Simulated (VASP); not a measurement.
# Mg6HO6 in VASP: notebook

Runs on Mg6HO6. Level: LDA. Tasks: single point.

Program: VASP 6.6.1. These are calculated values, not measurements. Logs are shortened: lines on timing, memory, paths and dates and some standing lists are left out, and cuts for length are marked.

## 1. The cell of the first run

The cell holds a slab with vacuum, 26 atoms: a = 6.034 Å, b = 6.034 Å, c = 18.158 Å, α = 90.00°, β = 90.00°, γ = 60.00°.

## 2. Single point, LDA

Input file INCAR:

```
SYSTEM = Mg6HO6
PREC = Accurate
ENCUT = 520
EDIFF = 1E-7
ISMEAR = 0
SIGMA = 0.02
LREAL = Auto
LASPH = .True.
NELM = 80
ALGO = Normal
ISIF = 2
LWAVE = .False.
LCHARG = .False.
NBANDS = 68
```

Input file KPOINTS:

```
regular mesh
0
Gamma
  2 2 1
  0 0 0
```

Input file POSCAR:

```
Mg6HO6
1.0
    6.0337420000      0.0000000000      0.0000000000
    3.0168710000      5.2253740000      0.0000000000
    0.0000000000      0.0000000000     18.1581620000
Mg O H
12 12 2
Direct
    0.0000000000      0.0000000000      0.0550717000
    0.0000000000      0.5000000000      0.0550717000
    0.5000000000      0.0000000000      0.0550717000
    0.5000000000      0.5000000000      0.0550717000
    0.6679319034      0.6674135370      0.1952127472
    0.6658934556      0.1654295201      0.1967213962
    0.1659596613      0.6654650087      0.1967651183
    0.1679934967      0.1672842158      0.1952088577
    0.3357980249      0.3349598659      0.3315988969
    0.3345444242      0.8332277795      0.3266725614
    0.8343332998      0.3332191680      0.3264047260
    0.8359266353      0.8350429760      0.3315837297
    0.3333333000      0.8333333000      0.1228997000
    0.3333333000      0.3333333000      0.1228997000
    0.8333333000      0.8333333000      0.1228997000
    0.8333333000      0.3333333000      0.1228997000
    0.9988977138      0.4980758857      0.2524448039
    1.0018090899      0.0013870035      0.2510016706
    0.5019718056      0.5012858657      0.2509913847
    0.4987950328     -0.0018988009      0.2525190304
    0.6719181233      0.1710974979      0.3755466589
    0.6676123725      0.6658354094      0.3775238817
    0.1670379870      0.1662637563      0.3775922698
    0.1719500304      0.6709998182      0.3755565628
    0.1563257444      0.1563348417      0.4305443034
   -0.3405936714      0.6541424820      0.4304916184
```

Potentials or basis: VASP PAW LDA potentials, release 64 (Mg, O, H).

The run is started by

```bash
$ cat potpaw_LDA.64/Mg/POTCAR potpaw_LDA.64/O/POTCAR potpaw_LDA.64/H/POTCAR > POTCAR
$ mpirun -np 1 vasp_std > vasp.out
```

OUTCAR:

```text
SYSTEM = Mg6HO6
   PREC = Accurate
   ENCUT = 520
   EDIFF = 1E-7
   ISMEAR = 0
   LREAL = Auto
   LASPH = .True.
   NELM = 80
   ISIF = 2

 ion  position               nearest neighbor table
   1  0.000  0.000  0.055-  13 2.13  16 2.13  15 2.13   3 3.02   3 3.02   2 3.02   4 3.02   2 3.02
                             4 3.02   8 3.09   6 3.11   7 3.11
   2  0.000  0.500  0.055-  14 2.13  15 2.13  16 2.13   4 3.02   4 3.02   1 3.02   3 3.02   3 3.02
                             1 3.02   5 3.08   8 3.08   7 3.10
   3  0.500  0.000  0.055-  15 2.13  14 2.13  13 2.13   1 3.02   1 3.02   2 3.02   4 3.02   4 3.02
                             2 3.02   8 3.08   5 3.08   6 3.10
   4  0.500  0.500  0.055-  16 2.13  13 2.13  14 2.13   2 3.02   2 3.02   1 3.02   3 3.02   1 3.02
                             3 3.02   5 3.09   7 3.11   6 3.11
   5  0.668  0.667  0.195-  19 2.01  20 2.02  17 2.02  15 2.17  16 2.18  13 2.19  11 2.95  10 2.96
                             6 3.00   7 3.00   8 3.02   8 3.02  12 3.03   7 3.03   6 3.04   2 3.08
   6  0.666  0.165  0.197-  19 2.01  18 2.01  20 2.02  15 2.19  14 2.19  16 2.21  11 2.94   9 3.00
                            12 3.00   8 3.00   5 3.00   7 3.02   7 3.02   5 3.04   8 3.04   3 3.10
   7  0.166  0.665  0.197-  18 2.01  19 2.01  17 2.02  14 2.19  15 2.20  13 2.21  10 2.94  12 2.99
                             9 3.00   5 3.00   8 3.00   6 3.02   6 3.02   8 3.03   5 3.03   2 3.10
   8  0.168  0.167  0.195-  18 2.01  17 2.02  20 2.02  14 2.17  13 2.18  16 2.19  11 2.95  10 2.96
                             6 3.00   7 3.00   5 3.02   5 3.02   7 3.03   9 3.03   6 3.04   3 3.08
   9  0.336  0.335  0.332-  24 1.93  21 1.93  23 1.95  19 2.27  20 2.27  17 2.27   6 3.00   7 3.00
                            10 3.00  11 3.00  12 3.02  12 3.02  10 3.03  11 3.03   8 3.03
  10  0.335  0.833  0.327-  24 1.92  22 1.97  23 1.97  20 2.18  19 2.21  18 2.22   7 2.94   5 2.96
                             8 2.96   9 3.00  12 3.00  11 3.02  11 3.02  12 3.03   9 3.03
  11  0.834  0.333  0.326-  21 1.92  22 1.97  23 1.97  17 2.18  18 2.21  19 2.21   6 2.94   8 2.95
                             5 2.95  12 3.00   9 3.00  10 3.02  10 3.02   9 3.03  12 3.03
  12  0.836  0.835  0.332-  24 1.93  21 1.93  22 1.95  18 2.27  20 2.27  17 2.27   7 2.99   6 3.00
                            11 3.00  10 3.00   9 3.02   9 3.02  10 3.03  11 3.03   5 3.03
  13  0.333  0.833  0.123-   1 2.13   4 2.13   3 2.13   8 2.18   5 2.19   7 2.21
  14  0.333  0.333  0.123-   2 2.13   3 2.13   4 2.13   8 2.17   7 2.19   6 2.19
  15  0.833  0.833  0.123-   3 2.13   2 2.13   1 2.13   5 2.17   6 2.19   7 2.20
  16  0.833  0.333  0.123-   4 2.13   1 2.13   2 2.13   5 2.18   8 2.19   6 2.21
  17  0.999  0.498  0.252-   8 2.02   5 2.02   7 2.02  11 2.18   9 2.27  12 2.27
  18  0.002  0.001  0.251-   8 2.01   7 2.01   6 2.01  11 2.21  10 2.22  12 2.27
  19  0.502  0.501  0.251-   5 2.01   6 2.01   7 2.01  11 2.21  10 2.21   9 2.27
  20  0.499  0.998  0.253-   5 2.02   8 2.02   6 2.02  10 2.18   9 2.27  12 2.27
  21  0.672  0.171  0.376-  11 1.92  12 1.93   9 1.93
  22  0.668  0.666  0.378-  26 0.97  12 1.95  10 1.97  11 1.97
  23  0.167  0.166  0.378-  25 0.97   9 1.95  10 1.97  11 1.97
  24  0.172  0.671  0.376-  10 1.92   9 1.93  12 1.93
  25  0.156  0.156  0.431-  23 0.97
  26  0.659  0.654  0.430-  22 0.97

  LATTYP: Found a hexagonal cell.
 ALAT       =     6.0337421283
 C/A-ratio  =     3.0094362029

  Lattice vectors:

 A1 = (  -3.0168710000,  -5.2253740000,   0.0000000000)
 A2 = (   6.0337420000,   0.0000000000,   0.0000000000)
 A3 = (   0.0000000000,   0.0000000000,  18.1581620000)

Analysis of symmetry for initial positions (statically):
=====================================================================
 Subroutine PRICEL returns:
 Original cell was already a primitive cell.

 Routine SETGRP: Setting up the symmetry group for a
 hexagonal supercell.

 Subroutine GETGRP returns: Found  1 space group operations
 (whereof  1 operations were pure point group operations)
 out of a pool of 24 trial point group operations.

The static configuration has the point symmetry C_1 .

Analysis of symmetry for dynamics (positions and initial velocities):
=====================================================================
 Subroutine PRICEL returns:
 Original cell was already a primitive cell.

 Routine SETGRP: Setting up the symmetry group for a
 hexagonal supercell.

 Subroutine GETGRP returns: Found  1 space group operations
 (whereof  1 operations were pure point group operations)
 out of a pool of 24 trial point group operations.

The dynamic configuration has the point symmetry C_1 .

 Subroutine INISYM returns: Found  1 space group operations
 (whereof  1 operations are pure point group operations),
 and found     1 'primitive' translations

[... 74 lines left out ...]

Automatic generation of k-mesh.
 Grid dimensions read from file:
 generate k-points for:    2    2    1

 Generating k-lattice:

  Cartesian coordinates                     Fractional coordinates (reciprocal lattice)
     0.082867315 -0.047843465  0.000000000     0.500000000  0.000000000  0.000000000
     0.000000000  0.095686931  0.000000000     0.000000000  0.500000000  0.000000000
     0.000000000  0.000000000  0.055071653     0.000000000  0.000000000  1.000000000

  Length of vectors
     0.095686933  0.095686931  0.055071653

  Shift w.r.t. Gamma in fractional coordinates (k-lattice)
     0.000000000  0.000000000  0.000000000

 Subroutine IBZKPT returns following result:
 ===========================================

 Found      4 irreducible k-points:

 Following reciprocal coordinates:
            Coordinates               Weight
  0.000000  0.000000  0.000000      1.000000
  0.500000 -0.000000  0.000000      1.000000
  0.500000  0.500000  0.000000      1.000000
  0.000000  0.500000  0.000000      1.000000
   k-points           NKPTS =      4   k-points in BZ     NKDIM =      4   number of bands    NBANDS=     68
   number of dos      NEDOS =    301   number of ions     NIONS =     26
   total plane-waves  NPLWV = 322560
   dimension x,y,z NGX =    48 NGY =   48 NGZ =  140
   dimension x,y,z NGXF=    96 NGYF=   96 NGZF=  280
   ions per type =              12  12   2
   NGX,Y,Z   is equivalent  to a cutoff of  13.23, 13.23, 12.82 a.u.
   NGXF,Y,Z  is equivalent  to a cutoff of  26.45, 26.45, 25.64 a.u.
 SYSTEM =  Mg6HO6
   PREC   = accura    normal or accurate (medium, high low for compatibility)
   ISTART =      0    job   : 0-new  1-cont  2-samecut
   ICHARG =      2    charge: 1-file 2-atom 10-const
   ISPIN  =      1    spin polarized calculation?
   LNONCOLLINEAR =      F non collinear calculations
   LSORBIT =      F    spin-orbit coupling
   LASPH  =      T    aspherical Exc in radial PAW
   ENCUT  =  520.0 eV  38.22 Ry    6.18 a.u.  11.22 11.22 33.76*2*pi/ulx,y,z
   NELM   =     80;   NELMIN=  2; NELMDL= -5     # of ELM steps
   EDIFF  = 0.1E-06   stopping-criterion for ELM
   LREAL  =      T    real-space projection
   EDIFFG = 0.1E-05   stopping-criterion for IOM
   NSW    =      0    number of steps for IOM
   IBRION =     -1    ionic relax: 0-MD 1-quasi-New 2-CG
   NFREE  =      0    steps in history (QN), initial steepest desc. (CG)
   ISIF   =      2    stress and relaxation
   ISYM   =      2    0-nonsym 1-usesym 2-fastsym
   POTIM  = 0.5000    time-step for ionic-motion
   TEBEG  =    0.0;   TEEND  =   0.0 temperature during run
   PSTRESS=    0.0 pullay stress
   NELECT =      98.0000    total number of electrons
   NUPDOWN=      -1.0000    fix difference up-down
   EMIN   =  10.00;   EMAX   =-10.00  energy-range for DOS
   EFERMI =   0.00;   METHOD = LEGACY
   ISMEAR =     0;   SIGMA  =   0.02  broadening in eV -4-tet -1-fermi 0-gaus
   EFERMI_NEDOS =   21; number of points for ismear=-14 and -15
   IALGO  =     38    algorithm
   IMIX   =      4    mixing-type and parameters
     AMIX     =   0.40;   BMIX     =  1.00
     AMIX_MAG =   1.60;   BMIX_MAG =  1.00
  volume/ion in A,a.u.               =      22.02       148.59
  Fermi-wavevector in a.u.,A,eV,Ry     =   0.908988  1.717738 11.241941  0.826259
  Thomas-Fermi vector in A             =   2.032979
   LORBIT       =      0    0 simple, 1 ext, 2 COOP (PROOUT), +10 PAW based schemes
   GGA     = CA    functional components
   LHFCALC =     F    Hartree Fock is set to
   AEXX    =    0.0000 exact exchange contribution
   IVDW    =     0    specifies the selected vdW correction
   LEPSILON=     F    determine dielectric tensor
   LRPA    =     F    only Hartree local field effects (RPA)
 non-spin polarized calculation
 Gauss-broadening in eV      SIGMA  =   0.02
  energy-cutoff  :      520.00
  volume of cell :      572.50
 maximum number of plane-waves:     15487
 NGX is ok and might be reduce to    48

 number of electron      98.0000011 magnetization

 Free energy of the ion-electron system (eV)
  ---------------------------------------------------
  ext. energy  EPLUGINS =         0.00000000
  ---------------------------------------------------
  free energy    TOTEN  =      -153.18749516 eV

  energy without entropy =     -153.17157845  energy(sigma->0) =     -153.17953680

 E-fermi :  -1.7468     XC(G=0):  -5.8103

 val. band max:       -1.7516772224   @ k =   0.0000   0.5000   0.0000
 cond. band min:      -1.7109149931   @ k =   0.0000   0.0000   0.0000
 fundamental gap:      0.0407622292
 Fermi energy:        -1.7467527180

 k-point     1 :       0.0000    0.0000    0.0000
  band No.  band energies     occupation
      1     -19.8081      2.00000
      2     -19.6345      2.00000
      3     -19.3238      2.00000
      4     -18.8997      2.00000
      5     -18.8987      2.00000
      6     -18.8971      2.00000
[... 245 lines left out ...]
     60       5.0494      0.00000
     61       5.1901      0.00000
 [bands above 61 left out]

------------------------ aborting loop because EDIFF is reached ----------------------------------------

  FORCE on cell =-STRESS in cart. coord.  units (eV):
  Direction    XX          YY          ZZ          XY          YZ          ZX
  --------------------------------------------------------------------------------------
  -------------------------------------------------------------------------------------
  Total       -3.2156764     -4.6071806     -9.5828860      1.1635569      0.0698992     -0.0107274
  in kB       -8.9992625    -12.8934701    -26.8182788      3.2562835      0.1956171     -0.0300214
  external PRESSURE =     -16.2370038 kB  Pullay stress =       0.0000000 kB

 VOLUME and BASIS-vectors are now :
 -----------------------------------------------------------------------------
  energy-cutoff  :      520.00
  volume of cell :      572.50
      direct lattice vectors                 reciprocal lattice vectors
     6.033742000  0.000000000  0.000000000     0.165734630 -0.095686931  0.000000000
     3.016871000  5.225374000  0.000000000     0.000000000  0.191373861  0.000000000
     0.000000000  0.000000000 18.158162000     0.000000000  0.000000000  0.055071653

 POSITION                                       TOTAL-FORCE (eV/Angst)
 -----------------------------------------------------------------------------------
      0.00000      0.00000      1.00000        -0.030508     -0.018527      1.735882
      1.50844      2.61269      1.00000         0.030270      0.017009      1.665226
      3.01687      0.00000      1.00000         0.029759      0.016674      1.662975
      4.52531      2.61269      1.00000        -0.030828     -0.017523      1.736370
      6.04363      3.48749      3.54470        -0.002245     -0.002811     -0.033795
      4.51691      0.86443      3.57210         0.002937      0.001923     -0.029020
[... 18 lines left out ...]
      1.41487      0.81691      7.81789        -0.016907     -0.012878      0.161544
      5.95215      3.41814      7.81694        -0.024993     -0.003078      0.166637
 -----------------------------------------------------------------------------------
    total drift:                                0.006369      0.001751      0.022080

  FREE ENERGIE OF THE ION-ELECTRON SYSTEM (eV)
  ---------------------------------------------------
  free  energy   TOTEN  =      -153.1874951610 eV

  energy  without entropy=     -153.1715784484  energy(sigma->0) =     -153.17953680
```

It took 5.3 min on 1 thread of Intel Xeon 6975P-C (Granite Rapids), shared host; peak memory 0.53 GiB.

Results:

| Item | Value |
| --- | --- |
| Free energy | -153.1875 eV |
| Largest force | 1.737 eV/Å |
| Band gap on the k mesh | zero (bands 49 and 50 overlap by 0.04 eV) |

Forces on the atoms (eV/Å):
```
Mg  -0.031 -0.019  1.736
Mg   0.030  0.017  1.665
Mg   0.030  0.017  1.663
Mg  -0.031 -0.018  1.736
Mg  -0.002 -0.003 -0.034
Mg   0.003  0.002 -0.029
Mg   0.005  0.001 -0.031
Mg  -0.003  0.000 -0.033
Mg  -0.032 -0.019 -0.066
Mg   0.007  0.008 -0.050
Mg   0.010  0.001 -0.046
Mg  -0.033 -0.020 -0.070
O    0.018  0.008 -1.691
O   -0.008 -0.010 -1.540
O   -0.010 -0.007 -1.539
O    0.018  0.007 -1.695
O   -0.011 -0.004  0.031
O   -0.006 -0.006  0.032
O   -0.008 -0.003  0.032
O   -0.009 -0.004  0.031
O    0.021  0.015 -0.012
O    0.033  0.022 -0.202
O    0.031  0.018 -0.208
O    0.019  0.013 -0.011
H   -0.017 -0.013  0.162
H   -0.025 -0.003  0.167
```

Caveat: the k points lie up to 0.60 Å⁻¹ apart; there is no dipole correction, which matters where the two faces differ.

## 3. Single point, LDA

Input file INCAR:

```
SYSTEM = Mg6HO6
ALGO = Normal
EDIFF = 1E-6
ENCUT = 520
ISIF = 2
ISMEAR = 0
LASPH = .TRUE.
LCHARG = .FALSE.
LREAL = Auto
LWAVE = .FALSE.
NBANDS = 68
NELM = 60
PREC = Accurate
SIGMA = 0.02
```

Input file KPOINTS:

```
k-points
0
G
  2 2 1
  0 0 0
```

Input file POSCAR:

```
Mg6HO6
1.0
    6.0337420000      0.0000000000      0.0000000000
    3.0168710000      5.2253740000      0.0000000000
    0.0000000000      0.0000000000     18.1581620000
Mg O H
12 12 2
Direct
    0.0000000000      0.0000000000      0.0550716500
    0.0000000100      0.5000000000      0.0550716500
    0.5000000100      0.0000000000      0.0550716500
    0.5000000200      0.5000000000      0.0550716500
    0.6654629511      0.6690217273      0.1967624706
    0.6675000309      0.1650012826      0.1952194666
    0.1655166728      0.6690241668      0.1967596840
    0.1674679621      0.1650775305      0.1952190542
    0.3337140950      0.3325999816      0.3264852441
    0.3353877191      0.8291450051      0.3317235655
    0.8336386544      0.3325900205      0.3264846284
    0.8354866782      0.8289661438      0.3316537344
    0.3333333500      0.8333333300      0.1228996900
    0.3333333500      0.3333333300      0.1228996900
    0.8333333700      0.8333333300      0.1228996900
    0.8333333600      0.3333333300      0.1228996900
    1.0013157471      0.4973766013      0.2509998768
    0.9982412271      0.0035802697      0.2524688617
    0.5013525123      0.4972951015      0.2510161187
    0.4981989591      0.0035811354      0.2524750291
    0.6667735644      0.1663809079      0.3774301290
    0.6716438983      0.6566348466      0.3755955136
    0.1666677869      0.1665871495      0.3774538888
    0.1716589707      0.6566211376      0.3755838011
    0.1555568333      0.1888287766      0.4303471444
   -0.3438067760      0.1875694761      0.4303576458
```

Potentials or basis: VASP PAW LDA potentials, release 64 (Mg, O, H).

The run is started by

```bash
$ cat potpaw_LDA.64/Mg/POTCAR potpaw_LDA.64/O/POTCAR potpaw_LDA.64/H/POTCAR > POTCAR
$ mpirun -np 1 vasp_std > vasp.out
```

Wall time 4.3 min (1 thread of Intel Xeon 6975P-C (Granite Rapids), shared host); peak memory 0.52 GiB.

The run converged. Its results:

- Free energy: -153.1876 eV
- Largest force: 1.739 eV/Å
- Band gap on the k mesh: zero (bands 49 and 50 overlap by 0.04 eV)

Forces in eV/Å, atoms in the order of the input:
```
Mg   0.000 -0.033  1.667
Mg   0.000  0.035  1.738
Mg   0.000 -0.033  1.667
Mg   0.000  0.035  1.738
Mg   0.000  0.000 -0.031
Mg   0.000  0.003 -0.031
Mg   0.000  0.000 -0.031
Mg   0.000  0.001 -0.031
Mg   0.000 -0.039 -0.062
Mg   0.002  0.034 -0.074
Mg   0.000 -0.036 -0.061
Mg  -0.001  0.035 -0.074
O    0.000  0.015 -1.543
O    0.000 -0.016 -1.694
O    0.000  0.016 -1.543
O    0.000 -0.016 -1.694
O    0.000  0.004  0.031
O   -0.001 -0.001  0.028
O    0.000  0.003  0.030
O    0.000 -0.002  0.027
O    0.000 -0.022 -0.196
O    0.001 -0.003 -0.005
O    0.001 -0.021 -0.196
O    0.000 -0.002 -0.003
H    0.000  0.020  0.171
H    0.000  0.022  0.171
```

Levels at points of the mesh, in eV from the Fermi level:
| k point | band 46 | band 47 | band 48 | band 49 | band 50 | band 51 | band 52 | band 53 | band 54 | band 55 |
| --- | --- | --- | --- | --- | --- | --- | --- | --- | --- | --- |
| (0.00, 0.00, 0.00) | -0.20 | -0.14 | -0.05 | 0.04 | 2.34 | 2.34 | 2.34 | 3.36 | 3.36 | 3.36 |
| (0.50, 0.00, 0.00) | -0.26 | -0.15 | -0.15 | -0.01 | 0.00 | 1.77 | 1.77 | 5.12 | 5.12 | 5.59 |
| (0.50, 0.50, 0.00) | -0.26 | -0.15 | -0.15 | 0.00 | 0.00 | 1.77 | 1.77 | 5.12 | 5.12 | 5.59 |
| (0.00, 0.50, 0.00) | -0.21 | -0.10 | -0.02 | -0.02 | -0.01 | 1.77 | 1.77 | 5.12 | 5.13 | 5.59 |

Caveat: the k points lie up to 0.60 Å⁻¹ apart; there is no dipole correction, which matters where the two faces differ.

[end of part 1 of 2]

The gap in the log of VASP goes by the Fermi energy; the results here count the filled bands.